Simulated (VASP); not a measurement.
# MgS (Pa-3) in VASP: relaxation of cell and atoms with PBE

Aim: the relaxation of cell and atoms of MgS with PBE.

Everything below comes from runs of VASP 6.6.1. Logs are shortened: lines on timing, memory, paths and dates and some standing lists are left out, and cuts for length are marked.

**1. The cell of the first run**

It takes space group Pa-3 (No. 205, cubic). Conventional cell: a = 6.982 Å, b = 6.982 Å, c = 6.982 Å, α = 90.00°, β = 90.00°, γ = 90.00°. Mg (site symmetry 3) has 4 S at 2.41 to 2.52 Å within 3.2 Å. Within 3.2 Å of S (site symmetry 3) lie 4 Mg at 2.41 to 2.52 Å.

The cell was generated, and may not be a known phase.

**2. Relaxation of cell and atoms, PBE**

File INCAR:

```
PREC = Accurate
ENCUT = 600
EDIFF = 1E-6
ISMEAR = 0
SIGMA = 0.02
LREAL = Auto
LASPH = T
NELM = 80
ALGO = Normal
ISIF = 3
LWAVE = F
LCHARG = F
GGA = PE
IBRION = 2
NSW = 100
EDIFFG = -0.01
```

File KPOINTS:

```
Automatic mesh
0
Gamma
  4 4 4
```

File POSCAR:

```
MgS
1.0
    6.9820930962      0.0000000000      0.0000000000
    0.0000000000      6.9820930962      0.0000000000
    0.0000000000      0.0000000000      6.9820930962
Mg S
8 8
Direct
    0.8413111084      0.6586888916      0.3413111084
    0.1586888916      0.3413111084      0.6586888916
    0.3413111084      0.6586888916      0.1586888916
    0.8413111084      0.8413111084      0.8413111084
    0.6586888916      0.1586888916      0.3413111084
    0.6586888916      0.3413111084      0.8413111084
    0.1586888916      0.1586888916      0.1586888916
    0.3413111084      0.8413111084      0.6586888916
    0.1419924993      0.8580075007      0.3580075007
    0.6419924993      0.6419924993      0.6419924993
    0.8580075007      0.3580075007      0.1419924993
    0.3580075007      0.1419924993      0.8580075007
    0.6419924993      0.8580075007      0.1419924993
    0.8580075007      0.1419924993      0.6419924993
    0.3580075007      0.3580075007      0.3580075007
    0.1419924993      0.6419924993      0.8580075007
```

Potentials or basis: VASP PAW PBE potentials, release 64 (Mg, S).

Started as:

```bash
cat potpaw_PBE.64/Mg/POTCAR potpaw_PBE.64/S/POTCAR > POTCAR
mpirun -np 1 vasp_std > vasp.out
```

OUTCAR:

```text
PREC = Accurate
   ENCUT = 600
   EDIFF = 1E-6
   ISMEAR = 0
   LREAL = Auto
   LASPH = T
   NELM = 80
   ISIF = 3
   GGA = PE
   IBRION = 2
   NSW = 100
   EDIFFG = -0.01

 ion  position               nearest neighbor table
   1  0.841  0.659  0.341-  13 2.41  10 2.52  11 2.52   9 2.52
   2  0.159  0.341  0.659-  12 2.41  14 2.52  15 2.52  16 2.52
   3  0.341  0.659  0.159-   9 2.41  13 2.52  15 2.52  16 2.52
   4  0.841  0.841  0.841-  10 2.41  13 2.52  14 2.52  16 2.52
   5  0.659  0.159  0.341-  11 2.41  13 2.52  14 2.52  15 2.52
   6  0.659  0.341  0.841-  14 2.41  11 2.52  12 2.52  10 2.52
[... 8 lines left out ...]
  15  0.358  0.358  0.358-   7 2.41   3 2.52   5 2.52   2 2.52
  16  0.142  0.642  0.858-   8 2.41   3 2.52   4 2.52   2 2.52

  LATTYP: Found a simple cubic cell.
 ALAT       =     6.9820930962

  Lattice vectors:

 A1 = (   6.9820930962,   0.0000000000,   0.0000000000)
 A2 = (   0.0000000000,   6.9820930962,   0.0000000000)
 A3 = (   0.0000000000,   0.0000000000,   6.9820930962)

Analysis of symmetry for initial positions (statically):
=====================================================================
 Subroutine PRICEL returns:
 Original cell was already a primitive cell.

 Routine SETGRP: Setting up the symmetry group for a
 simple cubic supercell.

 Subroutine GETGRP returns: Found 24 space group operations
 (whereof  6 operations were pure point group operations)
 out of a pool of 48 trial point group operations.

The static configuration has the point symmetry S_6 .
 The point group associated with its full space group is T_h .

Analysis of symmetry for dynamics (positions and initial velocities):
=====================================================================
 Subroutine PRICEL returns:
 Original cell was already a primitive cell.

 Routine SETGRP: Setting up the symmetry group for a
 simple cubic supercell.

 Subroutine GETGRP returns: Found 24 space group operations
 (whereof  6 operations were pure point group operations)
 out of a pool of 48 trial point group operations.

The dynamic configuration has the point symmetry S_6 .
 The point group associated with its full space group is T_h .

 Subroutine INISYM returns: Found 24 space group operations
 (whereof  6 operations are pure point group operations),
 and found     1 'primitive' translations

----------------------------------------------------------------------------------------

                                     Primitive cell

  volume of cell :     340.3744

  direct lattice vectors                    reciprocal lattice vectors
     6.982093096  0.000000000  0.000000000     0.143223527  0.000000000  0.000000000
     0.000000000  6.982093096  0.000000000     0.000000000  0.143223527  0.000000000
     0.000000000  0.000000000  6.982093096     0.000000000  0.000000000  0.143223527

  length of vectors
     6.982093096  6.982093096  6.982093096     0.143223527  0.143223527  0.143223527

  position of ions in fractional coordinates (direct lattice)
     0.841311108  0.658688892  0.341311108
     0.158688892  0.341311108  0.658688892
     0.341311108  0.658688892  0.158688892
     0.841311108  0.841311108  0.841311108
     0.658688892  0.158688892  0.341311108
     0.658688892  0.341311108  0.841311108
[... 8 lines left out ...]
     0.358007501  0.358007501  0.358007501
     0.141992499  0.641992499  0.858007501

  ion indices of the primitive-cell ions
   primitive index   ion index
                 1           1
                 2           2
                 3           3
                 4           4
                 5           5
                 6           6
[... 8 lines left out ...]
                15          15
                16          16

----------------------------------------------------------------------------------------

 KPOINTS: Automatic mesh

Automatic generation of k-mesh.
 Grid dimensions read from file:
 generate k-points for:    4    4    4

 Generating k-lattice:

  Cartesian coordinates                     Fractional coordinates (reciprocal lattice)
     0.035805882  0.000000000  0.000000000     0.250000000  0.000000000  0.000000000
     0.000000000  0.035805882  0.000000000     0.000000000  0.250000000  0.000000000
     0.000000000  0.000000000  0.035805882     0.000000000  0.000000000  0.250000000

  Length of vectors
     0.035805882  0.035805882  0.035805882

  Shift w.r.t. Gamma in fractional coordinates (k-lattice)
     0.000000000  0.000000000  0.000000000

 Subroutine IBZKPT returns following result:
 ===========================================

 Found     11 irreducible k-points:

 Following reciprocal coordinates:
            Coordinates               Weight
  0.000000  0.000000  0.000000      1.000000
  0.250000  0.000000  0.000000      6.000000
  0.500000  0.000000  0.000000      3.000000
  0.250000  0.250000  0.000000     12.000000
  0.500000  0.250000  0.000000      6.000000
 -0.250000  0.500000  0.000000      6.000000
  0.500000  0.500000  0.000000      3.000000
  0.250000  0.250000  0.250000      8.000000
  0.500000  0.250000  0.250000     12.000000
  0.500000  0.500000  0.250000      6.000000
  0.500000  0.500000  0.500000      1.000000
   k-points           NKPTS =     11   k-points in BZ     NKDIM =     11   number of bands    NBANDS=     41
   number of dos      NEDOS =    301   number of ions     NIONS =     16
   total plane-waves  NPLWV = 175616
   dimension x,y,z NGX =    56 NGY =   56 NGZ =   56
   dimension x,y,z NGXF=   112 NGYF=  112 NGZF=  112
   ions per type =               8   8
   NGX,Y,Z   is equivalent  to a cutoff of  13.33, 13.33, 13.33 a.u.
   NGXF,Y,Z  is equivalent  to a cutoff of  26.67, 26.67, 26.67 a.u.
 SYSTEM =  unknown system
   PREC   = accura    normal or accurate (medium, high low for compatibility)
   ISTART =      0    job   : 0-new  1-cont  2-samecut
   ICHARG =      2    charge: 1-file 2-atom 10-const
   ISPIN  =      1    spin polarized calculation?
   LNONCOLLINEAR =      F non collinear calculations
   LSORBIT =      F    spin-orbit coupling
   LASPH  =      T    aspherical Exc in radial PAW
   ENCUT  =  600.0 eV  44.10 Ry    6.64 a.u.  13.94 13.94 13.94*2*pi/ulx,y,z
   NELM   =     80;   NELMIN=  2; NELMDL= -5     # of ELM steps
   EDIFF  = 0.1E-05   stopping-criterion for ELM
   LREAL  =      T    real-space projection
   EDIFFG = -.1E-01   stopping-criterion for IOM
   NSW    =    100    number of steps for IOM
   IBRION =      2    ionic relax: 0-MD 1-quasi-New 2-CG
   NFREE  =      1    steps in history (QN), initial steepest desc. (CG)
   ISIF   =      3    stress and relaxation
   ISYM   =      2    0-nonsym 1-usesym 2-fastsym
   POTIM  = 0.5000    time-step for ionic-motion
   TEBEG  =    0.0;   TEEND  =   0.0 temperature during run
   PSTRESS=    0.0 pullay stress
   NELECT =      64.0000    total number of electrons
   NUPDOWN=      -1.0000    fix difference up-down
   EMIN   =  10.00;   EMAX   =-10.00  energy-range for DOS
   EFERMI =   0.00;   METHOD = LEGACY
   ISMEAR =     0;   SIGMA  =   0.02  broadening in eV -4-tet -1-fermi 0-gaus
   EFERMI_NEDOS =   21; number of points for ismear=-14 and -15
   IALGO  =     38    algorithm
   IMIX   =      4    mixing-type and parameters
     AMIX     =   0.40;   BMIX     =  1.00
     AMIX_MAG =   1.60;   BMIX_MAG =  1.00
  volume/ion in A,a.u.               =      21.27       143.56
  Fermi-wavevector in a.u.,A,eV,Ry     =   0.937884  1.772344 11.968047  0.879627
  Thomas-Fermi vector in A             =   2.065040
   LORBIT       =      0    0 simple, 1 ext, 2 COOP (PROOUT), +10 PAW based schemes
   GGA     = PE    functional components
   LHFCALC =     F    Hartree Fock is set to
   AEXX    =    0.0000 exact exchange contribution
   IVDW    =     0    specifies the selected vdW correction
   LEPSILON=     F    determine dielectric tensor
   LRPA    =     F    only Hartree local field effects (RPA)
 conjugate gradient relaxation of ions
 non-spin polarized calculation
 Gauss-broadening in eV      SIGMA  =   0.02
  energy-cutoff  :      600.00
  volume of cell :      340.37
 maximum number of plane-waves:     11382
   NGX = 27   NGY = 27   NGZ = 27

--------------------------------------- Ionic step        1  -------------------------------------------

 number of electron      64.0000005 magnetization

 Free energy of the ion-electron system (eV)
  ---------------------------------------------------
  ext. energy  EPLUGINS =         0.00000000
  ---------------------------------------------------
  free energy    TOTEN  =       -65.85896284 eV

  energy without entropy =      -65.85896284  energy(sigma->0) =      -65.85896284

------------------------ aborting loop because EDIFF is reached ----------------------------------------

  FORCE on cell =-STRESS in cart. coord.  units (eV):
  Direction    XX          YY          ZZ          XY          YZ          ZX
  --------------------------------------------------------------------------------------
  -------------------------------------------------------------------------------------
  Total       -0.2698078     -0.2698078     -0.2698078      0.0000000      0.0000000      0.0000000
  in kB       -1.2700128     -1.2700128     -1.2700128      0.0000000      0.0000000      0.0000000
  external PRESSURE =      -1.2700128 kB  Pullay stress =       0.0000000 kB

 VOLUME and BASIS-vectors are now :
 -----------------------------------------------------------------------------
  energy-cutoff  :      600.00
  volume of cell :      340.37
      direct lattice vectors                 reciprocal lattice vectors
     6.982093096  0.000000000  0.000000000     0.143223527  0.000000000  0.000000000
     0.000000000  6.982093096  0.000000000     0.000000000  0.143223527  0.000000000
     0.000000000  0.000000000  6.982093096     0.000000000  0.000000000  0.143223527
[... 108 lines left out ...]
      4.59596      2.38095      5.86940        -0.002059      0.002059      0.002059
[... 8 lines left out ...]
      2.49709      2.49709      2.49709        -0.007322     -0.007322     -0.007322
      0.99137      4.47983      5.98554         0.007322      0.007322     -0.007322
 -----------------------------------------------------------------------------------
    total drift:                                0.000000      0.000000      0.000000

  FREE ENERGIE OF THE ION-ELECTRON SYSTEM (eV)
  ---------------------------------------------------
  free  energy   TOTEN  =       -65.8594250519 eV

  energy  without entropy=      -65.8594250519  energy(sigma->0) =      -65.85942505

--------------------------------------- Ionic step        4  -------------------------------------------

 number of electron      64.0000006 magnetization

 Free energy of the ion-electron system (eV)
  ---------------------------------------------------
  ext. energy  EPLUGINS =         0.00000000
  ---------------------------------------------------
  free energy    TOTEN  =       -65.85949590 eV

  energy without entropy =      -65.85949590  energy(sigma->0) =      -65.85949590

 E-fermi :   2.1438     XC(G=0):  -8.7796

 val. band max:        2.0488769049   @ k =   0.0000   0.0000   0.0000
 cond. band min:       4.5183040711   @ k =   0.0000   0.0000   0.0000
 fundamental gap:      2.4694271662
 Fermi energy:         2.1438318097

 k-point     1 :       0.0000    0.0000    0.0000
  band No.  band energies     occupation
      1      -9.7530      2.00000
      2      -8.8986      2.00000
      3      -8.8986      2.00000
      4      -8.8986      2.00000
      5      -8.8040      2.00000
      6      -8.8040      2.00000
[... 498 lines left out ...]
      1.10753      2.38119      4.59624        -0.003443      0.003443     -0.003443
      2.38119      4.59624      1.10753         0.003443     -0.003443     -0.003443
      5.86990      5.86990      5.86990         0.003443      0.003443      0.003443
      4.59624      1.10753      2.38119        -0.003443     -0.003443      0.003443
      4.59624      2.38119      5.86990        -0.003443      0.003443      0.003443
[... 8 lines left out ...]
      2.49685      2.49685      2.49685        -0.004509     -0.004509     -0.004509
      0.99186      4.48057      5.98557         0.004509      0.004509     -0.004509
 -----------------------------------------------------------------------------------
    total drift:                                0.000000      0.000000      0.000000

  FREE ENERGIE OF THE ION-ELECTRON SYSTEM (eV)
  ---------------------------------------------------
  free  energy   TOTEN  =       -65.8594959033 eV

  energy  without entropy=      -65.8594959033  energy(sigma->0) =      -65.85949590

 reached required accuracy - stopping structural energy minimisation
```

It took 8.6 min on 1 thread of Intel Xeon 8481C, shared host; peak memory 0.5 GiB.

What came out:

```yaml
Free_energy: -65.8595 eV
Relaxed_volume: 21.23 Å³/atom
Relaxed_cell: a = 6.977 Å, b = 6.977 Å, c = 6.977 Å, α = 90.00°, β = 90.00°, γ = 90.00°
Space_group_after_relaxing_to_0.1_Å: Pa-3 (No. 205)
Energy_gained_by_relaxing: 0.0 meV/atom
Ionic_steps: 4
Pressure_after_relaxing: 0.0 GPa
Largest_force_after_relaxing: 0.008 eV/Å
Band_gap_on_the_k_mesh: 2.47 eV
```

Forces in eV/Å, atoms in the order of the input:
```
Mg   0.003 -0.003  0.003
Mg  -0.003  0.003 -0.003
Mg   0.003 -0.003 -0.003
Mg   0.003  0.003  0.003
Mg  -0.003 -0.003  0.003
Mg  -0.003  0.003  0.003
Mg  -0.003 -0.003 -0.003
Mg   0.003  0.003 -0.003
S    0.005 -0.005 -0.005
S    0.005  0.005  0.005
S   -0.005 -0.005  0.005
S   -0.005  0.005 -0.005
S    0.005 -0.005  0.005
S   -0.005  0.005  0.005
S   -0.005 -0.005 -0.005
S    0.005  0.005 -0.005
```

The path:
```tsv
step	energy change (eV)	largest force (eV/Å)	pressure (GPa)	volume (Å³)
1	0.0000	0.0276	-0.13	340.37
2	-0.0005	0.0108	0.04	339.54
3	-0.0005	0.0127	0.02	339.62
4	-0.0005	0.0078	0.02	339.69
```

Final structure:
```
CELL_PARAMETERS angstrom
6.97742 0.00000 0.00000
0.00000 6.97742 0.00000
0.00000 0.00000 6.97742
ATOMIC_POSITIONS crystal
Mg 0.84127 0.65873 0.34127
Mg 0.15873 0.34127 0.65873
Mg 0.34127 0.65873 0.15873
Mg 0.84127 0.84127 0.84127
Mg 0.65873 0.15873 0.34127
Mg 0.65873 0.34127 0.84127
Mg 0.15873 0.15873 0.15873
Mg 0.34127 0.84127 0.65873
S 0.14215 0.85785 0.35785
S 0.64215 0.64215 0.64215
S 0.85785 0.35785 0.14215
S 0.35785 0.14215 0.85785
S 0.64215 0.85785 0.14215
S 0.85785 0.14215 0.64215
S 0.35785 0.35785 0.35785
S 0.14215 0.64215 0.85785
```

Levels at points of the mesh, in eV from the valence-band top:
| k point | band 28 | band 29 | band 30 | band 31 | band 32 | band 33 | band 34 | band 35 | band 36 | band 37 |
| --- | --- | --- | --- | --- | --- | --- | --- | --- | --- | --- |
| (0.00, 0.00, 0.00) | -0.67 | -0.67 | 0.00 | 0.00 | 0.00 | 2.47 | 4.74 | 4.74 | 4.74 | 5.03 |
| (0.50, 0.00, 0.00) | -0.62 | -0.37 | -0.37 | -0.20 | -0.20 | 3.83 | 3.83 | 3.94 | 3.94 | 5.03 |
| (0.50, 0.50, 0.00) | -0.94 | -0.39 | -0.39 | -0.39 | -0.39 | 4.04 | 4.04 | 4.04 | 4.04 | 5.03 |
| (0.50, 0.50, 0.50) | -1.15 | -0.60 | -0.60 | -0.60 | -0.60 | 4.22 | 4.22 | 4.22 | 4.22 | 5.21 |
